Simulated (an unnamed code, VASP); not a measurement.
# One calculation of CoSi2, two programs

```
CELL_PARAMETERS angstrom
3.83181 0.00000 0.00000
-1.91591 3.31845 0.00000
0.00000 0.00000 26.36594
ATOMIC_POSITIONS crystal
Si 0.00000 0.00000 0.62680
Si 0.33333 0.66667 0.67622
Si 0.66667 0.33333 0.73551
Si 0.00000 0.00000 0.78540
Co 0.66667 0.33333 0.64873
Co 0.33333 0.66667 0.76267
```

Alike in both runs: task single point; functional r2SCAN; dispersion rVV10; k mesh 12 × 12 × 1; occupations methfessel-paxton of order 1, width 0.1 eV; no spin polarisation.

```csv
,VASP,unnamed code
version,VASP 6.6.1,unnamed code
potentials or method,"VASP PAW PBE potentials, release 64 (Si, Co)","scalar-relativistic, plane waves, PAW"
plane-wave cutoff (eV),580,500
valence electrons in the cell,34,50
```

The unnamed code gave:

| Item | Value |
| --- | --- |
| gap on the k mesh at the Fermi level (eV) | none |
| rms of the force components (eV/Å) | 0.026 |

Q: Which values does VASP return?

A: gap on the k mesh at the Fermi level (eV): none; rms of the force components (eV/Å): 0.028.

VASP's potentials were made for PBE, not for r2SCAN. A gap of «none» marks a metal or a gap that the smearing closes. VASP's potentials hold 34 valence electrons a cell and the unnamed code's 50, so a difference there can come from the potentials and not from the codes. The unnamed code's warnings: xc potential rough in thin density.

Cost of the runs:

|  | VASP | unnamed code |
| --- | --- | --- |
| wall time | not given | 25 s |
| run on | 1 core | 4 threads |
| processor | virtual AMD Turin | Intel Xeon Platinum 8375C (Ice Lake) |
| launch command | `mpirun -np 1 vasp_std > vasp.out` | `dft run input.yaml --threads 4 --pin off --max-ram 11264MiB --backend cpu --events-out ev --progress --plain --runs-dir out` |

Each run was timed once on a host shared with other jobs, which can slow it. A run may also have computed things that aren't shown. The unnamed code was a development build.
